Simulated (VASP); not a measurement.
Set up this calculation in VASP 6.6.1, as the native input.

```
Task                   : single point
Functional             : PBE
Potentials or basis    : VASP PAW PBE potentials, release 64 (Ni)
Cutoff                 : 520 eV
k mesh                 : 16 × 16 × 9
Occupations            : fermi-dirac, width 0.1 eV
Spin                   : no spin polarisation
Dipole correction      : no
Further INCAR settings : ALGO = Normal; EDIFF = 1e-07; NBANDS = 17
```

The structure of Ni lies in POSCAR:

```
Ni
1.0
    2.4143902518      0.0000000000      0.0000000000
   -1.2071951259      2.0909232927      0.0000000000
    0.0000000000      0.0000000000      3.9707316215
Ni
2
Direct
    0.3333333333      0.6666666667      0.2500000000
    0.6666666667      0.3333333333      0.7500000000
```

This cell differs from its parent crystal: volume scaled by 0.92.

The input as run:

INCAR

```
ALGO = Normal ; EDIFF = 1E-7
ENCUT = 520 ; GGA = PE
ISIF = 2 ; ISMEAR = -1
LASPH = T ; LCHARG = F
LREAL = F ; LWAVE = F
NBANDS = 17 ; NELM = 80
PREC = Accurate ; SIGMA = 0.1
```

KPOINTS

```
k-points
0
Gamma
  16 16 9
```

Potentials or basis: VASP PAW PBE potentials, release 64 (Ni).

Run with:

```bash
$ cat potpaw_PBE.64/Ni/POTCAR > POTCAR
$ mpirun -np 1 vasp_std > vasp.out
```

It gave:

The pressure is 20.0 GPa and the band gap on the k mesh is zero (band 10 reaches 10.57 eV, above the bottom of band 11 at 10.01 eV).

Caveat: the run has no spin polarisation.

Run time: 19 s on 1 thread of Intel(R) Xeon(R) 6975P-C (Granite Rapids), on a shared host, peak memory 0.15 GiB.
